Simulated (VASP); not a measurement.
# Nd3Si2I (R3m) in VASP: single point with PBE

Aim: the single point of Nd3Si2I with PBE.

Everything below comes from runs of VASP 6.6.1. Logs are shortened: lines on timing, memory, paths and dates and some standing lists are left out, and cuts for length are marked.

## (1) The cell of the first run

The structure is trigonal, space group R3m (No. 160). The conventional cell has a = 6.712 Å, b = 6.712 Å, c = 14.541 Å, α = 90.00°, β = 90.00°, γ = 120.00°. Nd (site symmetry m) has 2 I at 3.09 to 3.11 Å and 5 Si at 3.13 to 4.11 Å and 4 Nd at 3.30 to 3.41 Å within 4.2 Å. Si (site symmetry 3m) has 1 Si at 2.38 Å and 3 Nd at 3.13 Å within 3.2 Å. Within 3.1 Å of Si (site symmetry 3m) lie 1 Si at 2.38 Å. Within 4.1 Å of I (site symmetry 3m) lie 6 Nd at 3.09 to 3.11 Å and 3 Si at 3.88 Å.

The cell was built from a structure type or drawn by symmetry, and may not be a known phase.

## (2) Single point, PBE

File INCAR:

```
SYSTEM = Nd3Si2I
  ALGO = Normal
  EDIFF = 1E-6
  ENCUT = 500
  GGA = PE
  GGA_COMPAT = .False.
  ISIF = 2
  ISMEAR = 0
  LASPH = .True.
  LCHARG = .False.
  LMAXMIX = 6
  LREAL = .False.
  LWAVE = .False.
  NBANDS = 33
  NELM = 200
  PREC = Accurate
  SIGMA = 0.15
```

File KPOINTS:

```
k-points
0
Gamma
  2 2 2
  0 0 0
```

File POSCAR:

```
Nd3Si2I
1.0
    3.3559580036      1.9375632548      4.8470362642
   -3.3559580036      1.9375632548      4.8470362642
    0.0000000000     -3.8751265156      4.8470362617
Nd Si I
3 2 1
Direct
    0.8361167471      0.3274362488      0.8361167471
    0.8361167471      0.8361167471      0.3274362488
    0.3274362488      0.8361167471      0.8361167471
    0.1705929498      0.1705929498      0.1705929498
    0.3340075758      0.3340075758      0.3340075758
    0.8305636313      0.8305636313      0.8305636313
```

Potentials or basis: VASP PAW PBE potentials, release 64 (Nd_3, Si, I), 4f in core.

The run is started by

```console
$ cat potpaw_PBE.64/Nd_3/POTCAR potpaw_PBE.64/Si/POTCAR potpaw_PBE.64/I/POTCAR > POTCAR
$ mpirun -np 1 vasp_std > vasp.out
```

OUTCAR:

```text
SYSTEM = Nd3Si2I
   EDIFF = 1E-6
   ENCUT = 500
   GGA = PE
   ISIF = 2
   ISMEAR = 0
   LASPH = .True.
   LREAL = .False.
   NELM = 200
   PREC = Accurate

 ion  position               nearest neighbor table
   1  0.836  0.327  0.836-   6 3.09   6 3.11   4 3.13   3 3.30   2 3.30   5 3.36   5 3.36   3 3.41
                             2 3.41
   2  0.836  0.836  0.327-   6 3.09   6 3.11   4 3.13   1 3.30   3 3.30   5 3.36   5 3.36   3 3.41
                             1 3.41
   3  0.327  0.836  0.836-   6 3.09   6 3.11   4 3.13   1 3.30   2 3.30   5 3.36   5 3.36   1 3.41
                             2 3.41
   4  0.171  0.171  0.171-   5 2.38   3 3.13   1 3.13   2 3.13
   5  0.334  0.334  0.334-   4 2.38   2 3.36   2 3.36   3 3.36   1 3.36   3 3.36   1 3.36
   6  0.831  0.831  0.831-   2 3.09   1 3.09   3 3.09   2 3.11   3 3.11   1 3.11

  LATTYP: Found a trigonal (rhomboedric) cell.
 ALAT       =     6.2056720857
 COS(alpha) =     0.4150949325

  Lattice vectors:

 A1 = (   3.3559580036,   1.9375632548,   4.8470362642)
 A2 = (  -3.3559580036,   1.9375632548,   4.8470362642)
 A3 = (   0.0000000000,  -3.8751265156,   4.8470362617)

Analysis of symmetry for initial positions (statically):
=====================================================================
 Subroutine PRICEL returns:
 Original cell was already a primitive cell.

 Routine SETGRP: Setting up the symmetry group for a
 trigonal (rhombohedral) supercell.

 Subroutine GETGRP returns: Found  6 space group operations
 (whereof  6 operations were pure point group operations)
 out of a pool of 12 trial point group operations.

The static configuration has the point symmetry C_3v.

Analysis of symmetry for dynamics (positions and initial velocities):
=====================================================================
 Subroutine PRICEL returns:
 Original cell was already a primitive cell.

 Routine SETGRP: Setting up the symmetry group for a
 trigonal (rhombohedral) supercell.

 Subroutine GETGRP returns: Found  6 space group operations
 (whereof  6 operations were pure point group operations)
 out of a pool of 12 trial point group operations.

The dynamic configuration has the point symmetry C_3v.

 Subroutine INISYM returns: Found  6 space group operations
 (whereof  6 operations are pure point group operations),
 and found     1 'primitive' translations

----------------------------------------------------------------------------------------

                                     Primitive cell

  volume of cell :     189.1037

  direct lattice vectors                    reciprocal lattice vectors
     3.355958004  1.937563255  4.847036264     0.148988754  0.086018697  0.068770547
    -3.355958004  1.937563255  4.847036264    -0.148988754  0.086018697  0.068770547
     0.000000000 -3.875126516  4.847036262     0.000000000 -0.172037394  0.068770547

  length of vectors
     6.205672086  6.205672086  6.205672086     0.185273455  0.185273455  0.185273455

  position of ions in fractional coordinates (direct lattice)
     0.836116747  0.327436249  0.836116747
     0.836116747  0.836116747  0.327436249
     0.327436249  0.836116747  0.836116747
     0.170592950  0.170592950  0.170592950
     0.334007576  0.334007576  0.334007576
     0.830563631  0.830563631  0.830563631

  ion indices of the primitive-cell ions
   primitive index   ion index
                 1           1
                 2           2
                 3           3
                 4           4
                 5           5
                 6           6

----------------------------------------------------------------------------------------

 KPOINTS: k-points

Automatic generation of k-mesh.
 Grid dimensions read from file:
 generate k-points for:    2    2    2

 Generating k-lattice:

  Cartesian coordinates                     Fractional coordinates (reciprocal lattice)
     0.074494377  0.043009348  0.034385273     0.500000000  0.000000000  0.000000000
    -0.074494377  0.043009348  0.034385273     0.000000000  0.500000000  0.000000000
     0.000000000 -0.086018697  0.034385273     0.000000000  0.000000000  0.500000000

  Length of vectors
     0.092636727  0.092636727  0.092636727

  Shift w.r.t. Gamma in fractional coordinates (k-lattice)
     0.000000000  0.000000000  0.000000000

 Subroutine IBZKPT returns following result:
 ===========================================

 Found      4 irreducible k-points:

 Following reciprocal coordinates:
            Coordinates               Weight
  0.000000  0.000000  0.000000      1.000000
  0.500000  0.000000  0.000000      3.000000
  0.500000  0.500000  0.000000      3.000000
  0.500000  0.500000  0.500000      1.000000
   k-points           NKPTS =      4   k-points in BZ     NKDIM =      4   number of bands    NBANDS=     33
   number of dos      NEDOS =    301   number of ions     NIONS =      6
   total plane-waves  NPLWV = 110592
   dimension x,y,z NGX =    48 NGY =   48 NGZ =   48
   dimension x,y,z NGXF=    96 NGYF=   96 NGZF=   96
   ions per type =               3   2   1
   NGX,Y,Z   is equivalent  to a cutoff of  12.86, 12.86, 12.86 a.u.
   NGXF,Y,Z  is equivalent  to a cutoff of  25.72, 25.72, 25.72 a.u.
 SYSTEM =  Nd3Si2I
   PREC   = accura    normal or accurate (medium, high low for compatibility)
   ISTART =      0    job   : 0-new  1-cont  2-samecut
   ICHARG =      2    charge: 1-file 2-atom 10-const
   ISPIN  =      1    spin polarized calculation?
   LNONCOLLINEAR =      F non collinear calculations
   LSORBIT =      F    spin-orbit coupling
   LASPH  =      T    aspherical Exc in radial PAW
   ENCUT  =  500.0 eV  36.75 Ry    6.06 a.u.  11.31 11.31 11.31*2*pi/ulx,y,z
   NELM   =    200;   NELMIN=  2; NELMDL= -5     # of ELM steps
   EDIFF  = 0.1E-05   stopping-criterion for ELM
   LREAL  =      F    real-space projection
   EDIFFG = 0.1E-04   stopping-criterion for IOM
   NSW    =      0    number of steps for IOM
   IBRION =     -1    ionic relax: 0-MD 1-quasi-New 2-CG
   NFREE  =      0    steps in history (QN), initial steepest desc. (CG)
   ISIF   =      2    stress and relaxation
   ISYM   =      2    0-nonsym 1-usesym 2-fastsym
   POTIM  = 0.5000    time-step for ionic-motion
   TEBEG  =    0.0;   TEEND  =   0.0 temperature during run
   PSTRESS=    0.0 pullay stress
   NELECT =      48.0000    total number of electrons
   NUPDOWN=      -1.0000    fix difference up-down
   EMIN   =  10.00;   EMAX   =-10.00  energy-range for DOS
   EFERMI =   0.00;   METHOD = LEGACY
   ISMEAR =     0;   SIGMA  =   0.15  broadening in eV -4-tet -1-fermi 0-gaus
   EFERMI_NEDOS =   21; number of points for ismear=-14 and -15
   IALGO  =     38    algorithm
   IMIX   =      4    mixing-type and parameters
     AMIX     =   0.40;   BMIX     =  1.00
     AMIX_MAG =   1.60;   BMIX_MAG =  1.00
  volume/ion in A,a.u.               =      31.52       212.69
  Fermi-wavevector in a.u.,A,eV,Ry     =   1.036546  1.958788 14.618477  1.074428
  Thomas-Fermi vector in A             =   2.170942
   LORBIT       =      0    0 simple, 1 ext, 2 COOP (PROOUT), +10 PAW based schemes
   GGA     = PE    functional components
   LHFCALC =     F    Hartree Fock is set to
   AEXX    =    0.0000 exact exchange contribution
   IVDW    =     0    specifies the selected vdW correction
   LEPSILON=     F    determine dielectric tensor
   LRPA    =     F    only Hartree local field effects (RPA)
 non-spin polarized calculation
 Gauss-broadening in eV      SIGMA  =   0.15
  energy-cutoff  :      500.00
  volume of cell :      189.10
 maximum number of plane-waves:      4818
 NGX is ok and might be reduce to    48
   NGX = 23   NGY = 23   NGZ = 23

 number of electron      48.0000001 magnetization

 Free energy of the ion-electron system (eV)
  ---------------------------------------------------
  ext. energy  EPLUGINS =         0.00000000
  ---------------------------------------------------
  free energy    TOTEN  =       -27.08555828 eV

  energy without entropy =      -27.05249651  energy(sigma->0) =      -27.06902739

 E-fermi :   4.4670     XC(G=0):  -9.1786

 val. band max:        4.1523425047   @ k =   0.0000   0.0000   0.0000
 cond. band min:       4.5189755498   @ k =   0.5000   0.5000   0.0000
 fundamental gap:      0.3666330450
 Fermi energy:         4.4670124469

 k-point     1 :       0.0000    0.0000    0.0000
  band No.  band energies     occupation
      1     -34.1262      2.00000
      2     -33.9479      2.00000
      3     -33.9479      2.00000
      4     -16.2291      2.00000
      5     -15.5251      2.00000
      6     -15.5251      2.00000
[... 25 lines left out ...]
     32       7.4301      0.00000
     33       7.5017      0.00000

 k-point     2 :       0.5000    0.0000    0.0000
  band No.  band energies     occupation
      1     -34.0714      2.00000
      2     -34.0047      2.00000
      3     -33.9480      2.00000
      4     -15.8963      2.00000
      5     -15.5353      2.00000
      6     -15.3727      2.00000
[... 25 lines left out ...]
     32       6.5814      0.00000
     33       7.1569      0.00000

 k-point     3 :       0.5000    0.5000    0.0000
  band No.  band energies     occupation
      1     -34.0708      2.00000
      2     -34.0046      2.00000
      3     -33.9487      2.00000
      4     -15.9814      2.00000
      5     -15.4736      2.00000
      6     -15.4365      2.00000
[... 25 lines left out ...]
     32       6.8266      0.00000
     33       6.9699      0.00000

 k-point     4 :       0.5000    0.5000    0.5000
  band No.  band energies     occupation
      1     -34.1249      2.00000
      2     -33.9486      2.00000
      3     -33.9486      2.00000
      4     -16.3424      2.00000
      5     -15.5430      2.00000
      6     -15.5120      2.00000
[... 25 lines left out ...]
     32       7.2231      0.00000
     33       7.5691      0.00000

------------------------ aborting loop because EDIFF is reached ----------------------------------------

  FORCE on cell =-STRESS in cart. coord.  units (eV):
  Direction    XX          YY          ZZ          XY          YZ          ZX
  --------------------------------------------------------------------------------------
  -------------------------------------------------------------------------------------
  Total        0.5236809      0.5236809      0.8544057      0.0000000     -0.0000000      0.0000000
  in kB        4.4368767      4.4368767      7.2389369      0.0000000     -0.0000000      0.0000000
  external PRESSURE =       5.3708968 kB  Pullay stress =       0.0000000 kB

 VOLUME and BASIS-vectors are now :
 -----------------------------------------------------------------------------
  energy-cutoff  :      500.00
  volume of cell :      189.10
      direct lattice vectors                 reciprocal lattice vectors
     3.355958004  1.937563255  4.847036264     0.148988754  0.086018697  0.068770547
    -3.355958004  1.937563255  4.847036264    -0.148988754  0.086018697  0.068770547
     0.000000000 -3.875126516  4.847036262     0.000000000 -0.172037394  0.068770547

 POSITION                                       TOTAL-FORCE (eV/Angst)
 -----------------------------------------------------------------------------------
      1.70711     -0.98560      9.69247         0.044131     -0.025479     -0.002886
      0.00000      1.97120      9.69247        -0.000000      0.050959     -0.002886
     -1.70711     -0.98560      9.69247        -0.044131     -0.025479     -0.002886
      0.00000     -0.00000      2.48061        -0.000000      0.000000     -0.005415
      0.00000     -0.00000      4.85684        -0.000000      0.000000     -0.015495
      0.00000     -0.00000     12.07732        -0.000000     -0.000000      0.029567
 -----------------------------------------------------------------------------------
    total drift:                                0.000000      0.000000      0.000468

  FREE ENERGIE OF THE ION-ELECTRON SYSTEM (eV)
  ---------------------------------------------------
  free  energy   TOTEN  =       -27.0855582758 eV

  energy  without entropy=      -27.0524965086  energy(sigma->0) =      -27.06902739
```

Wall time 30 s (1 thread of AMD EPYC 7R13 (Zen 3), shared host); peak memory 0.29 GiB.

What came out:

```yaml
Free_energy: -27.0856 eV
Pressure: 0.5 GPa
Largest_force: 0.051 eV/Å
Band_gap_on_the_k_mesh: zero (bands 24 and 25 overlap by 0.37 eV)
```

Forces in eV/Å, atoms in the order of the input:
```
Nd   0.044 -0.025 -0.003
Nd   0.000  0.051 -0.003
Nd  -0.044 -0.025 -0.003
Si   0.000  0.000 -0.005
Si   0.000  0.000 -0.015
I    0.000  0.000  0.030
```

Caveat: the k points lie up to 0.58 Å⁻¹ apart; spin-orbit coupling is left out, which moves the levels of the heavy elements; the 4f electrons are frozen in the core, so they carry no moment and show no levels; the run has no spin polarisation. Spin polarisation is off, so any magnetic state and its effect on volume and gap are missing.
